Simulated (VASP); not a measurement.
Input of a VASP 6.6.1 run:

INCAR

```
PREC = Accurate ; ENCUT = 520
EDIFF = 1E-6 ; ISMEAR = 0
SIGMA = 0.05 ; LREAL = F
LASPH = T ; NELM = 120
ALGO = Normal ; ISIF = 2
LWAVE = F ; LCHARG = F
LDIPOL = T ; IDIPOL = 3
DIPOL = 0.5 0.5 0.399 ; GGA = PE
IVDW = 12 ; NBANDS = 50
GGA_COMPAT = F ; NELMDL = -8
```

Contents of KPOINTS:

```
Automatic mesh
0
Gamma
  7 7 1
```

POSCAR

```
SnO
1.0
    3.8201715376      0.0000000000      0.0000000000
    0.0000000000      3.8201715376      0.0000000000
    0.0000000000      0.0000000000     22.2260699824
Sn O
4 4
Direct
    0.5000000000      0.0000000000      0.2024649434
    0.0000000000      0.5000000000      0.3087831091
    0.3750000000      0.8750000000      0.4896517918
    0.8750000000      0.3750000000      0.5959699575
    0.0000000000      0.0000000000      0.2556240262
    0.5000000000      0.5000000000      0.2556240262
    0.8750000000      0.8750000000      0.5428108746
    0.3750000000      0.3750000000      0.5428108746
```

Potentials or basis: VASP PAW PBE potentials, release 64 (Sn_d, O).

Run with:

```sh
$ cat potpaw_PBE.64/Sn_d/POTCAR potpaw_PBE.64/O/POTCAR > POTCAR
$ mpirun -np 1 vasp_std > vasp.out
```

Problem. Estimate the largest force.

Solution. 0.176 eV/Å.

Problem. What does it give for the dispersion energy per atom?

Solution. -0.157 eV.

Problem. What does it give for the band gap on the k mesh?

Solution. 2.53 eV (least direct gap 2.55 eV).

Forces in eV/Å, atoms in the order of the input:
```
Sn  -0.003 -0.003 -0.076
Sn  -0.012 -0.012  0.175
Sn   0.012  0.012 -0.175
Sn   0.003  0.003  0.076
O    0.006 -0.016  0.014
O   -0.016  0.006  0.014
O    0.016 -0.006 -0.014
O   -0.006  0.016 -0.014
```

Caveat: the cell differs from its parent crystal (layers slid over each other); spin-orbit coupling is left out, which moves the levels of the heavy elements.

Run time: the PBE+D3(BJ) single point behind this (8 atoms in its input) took 7.3 min (wall time) on one MPI rank of virtual AMD Turin. The host was shared, so the time is rough.
